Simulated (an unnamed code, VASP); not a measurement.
NbSi in VASP and in the unnamed code

Contents of INCAR:

```
  PREC = Accurate
  ENCUT = 500
  EDIFF = 1E-6
  ISMEAR = -1
  SIGMA = 0.1
  LREAL = F
  LASPH = T
  NELM = 200
  ALGO = Normal
  ISIF = 2
  LWAVE = F
  LCHARG = F
  ISPIN = 2
  MAGMOM = 0.5 0.5 0 0
  LORBIT = 11
  LMAXMIX = 4
  GGA = PE
  NBANDS = 29
  GGA_COMPAT = F
```

KPOINTS

```
regular mesh
0
Gamma
  3 3 1
```

POSCAR

```
NbSi
1.0
    3.2014250000      0.0000000000      0.0000000000
    0.0000000000      3.2014250000      0.0000000000
    0.0000000000      0.0000000000      6.4028500000
Nb Si
2 2
Direct
    0.0000000000      0.0000000000      0.0000000000
    0.0000000000      0.0000000000      0.5000000000
    0.5000000000      0.5000000000      0.2500000000
    0.5000000000      0.5000000000      0.7500000000
```

Input for the unnamed code:

```yaml
crystal:
  lattice:
    - [3.201425, 0, 0]
    - [0, 3.201425, 0]
    - [0, 0, 6.40285]
  atoms:
    - { symbol: Nb, position: [0, 0, 0], spin: 0.5 }
    - { symbol: Si, position: [0.5, 0.5, 0.25] }
    - { symbol: Nb, position: [0, 0, 0.5], spin: 0.5 }
    - { symbol: Si, position: [0.5, 0.5, 0.75] }
kpoints:
  mp_grid: { grid: [3, 3, 1], shift: [0, 0, 0] }
hamiltonian:
  xc: pbe
  pseudopotentials: { kind: nc }
magnetization:
  spin_polarized: true
scf:
  occupations: { method: fermi_dirac, width: 0.1 }
  eigensolver: { full_accuracy: true }
```

Alike in both runs: task single point; functional PBE; k mesh 3 × 3 × 1; occupations fermi-dirac, width 0.1 eV; collinear spin.

```csv
,VASP,unnamed code
version,VASP 6.6.1,unnamed-code development build
potentials or method,"VASP PAW PBE potentials, release 64 (Nb_sv, Si), cutoff 500 eV",scalar-relativistic
```

|  | VASP | unnamed code | unnamed code less VASP |
| --- | --- | --- | --- |
| net moment per atom (μB) | 0.00 | 0.00 | 0.000 |

With one functional, cell and mesh, what is left measures potentials, basis and numerics. The unnamed code's warnings: seeded moment not kept.

The k mesh is coarse, so the values compare programs but aren't converged.
